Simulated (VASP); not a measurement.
Set up this calculation in VASP 6.6.1, as the native input.

| Property | Result |
| --- | --- |
| Task | single point |
| Functional | r2SCAN |
| Potentials or basis | VASP PAW PBE potentials, release 64 (Tl_d) |
| Cutoff | 520 eV |
| k mesh | 13 × 13 × 13 |
| Occupations | fermi-dirac, width 0.1 eV |
| Spin | no spin polarisation |
| Dipole correction | no |
| Further INCAR settings | ALGO = Normal; EDIFF = 1e-06; NBANDS = 12 |

Tl:

```
CELL_PARAMETERS angstrom
-2.03501 2.03501 2.03501
2.03501 -2.03501 2.03501
2.03501 2.03501 -2.03501
ATOMIC_POSITIONS crystal
Tl 0.00000 0.00000 0.00000
```

This isn't the form of Tl at room conditions, which is hcp.

One way to write it, as run:

POSCAR

```
Tl
1.0
   -2.0350082637      2.0350082637      2.0350082637
    2.0350082637     -2.0350082637      2.0350082637
    2.0350082637      2.0350082637     -2.0350082637
Tl
1
Direct
    0.0000000000      0.0000000000      0.0000000000
```

INCAR.step1

```
SYSTEM = Tl
ALGO = Normal ; EDIFF = 1E-4
ENCUT = 520 ; GGA = PE
ISMEAR = -1 ; LASPH = .TRUE.
LCHARG = .FALSE. ; LREAL = .FALSE.
LWAVE = .TRUE. ; NBANDS = 12
NELM = 80 ; PREC = Accurate
SIGMA = 0.1
```

INCAR.step2

```
SYSTEM = Tl
ALGO = Normal ; EDIFF = 1E-6
ENCUT = 520 ; ISIF = 2
ISMEAR = -1 ; ISTART = 1
LASPH = .TRUE. ; LCHARG = .FALSE.
LMIXTAU = .TRUE. ; LREAL = .FALSE.
LWAVE = .FALSE. ; METAGGA = R2SCAN
NBANDS = 12 ; NELM = 80
PREC = Accurate ; SIGMA = 0.1
```

KPOINTS

```
k-points
0
G
  13 13 13
  0 0 0
```

Potentials or basis: VASP PAW PBE potentials, release 64 (Tl_d).

Run with:

```bash
$ cat potpaw_PBE.64/Tl_d/POTCAR > POTCAR
$ cp INCAR.step1 INCAR
$ mpirun -np 1 vasp_std > vasp.out
$ cp INCAR.step2 INCAR
$ mpirun -np 1 vasp_std > vasp.out
```

Results of the run:

The pressure is -2.7 GPa. The band gap on the k mesh is zero (an odd number of electrons rules out a gap without spin polarisation).

Caveat: the PAW data sets were made with another functional, which shifts forces and pressure a little; spin-orbit coupling is left out, which moves the levels of the heavy elements.

Wall time 2.9 min on 1 thread of Intel Xeon 8259CL (shared host), peak memory 0.19 GiB.
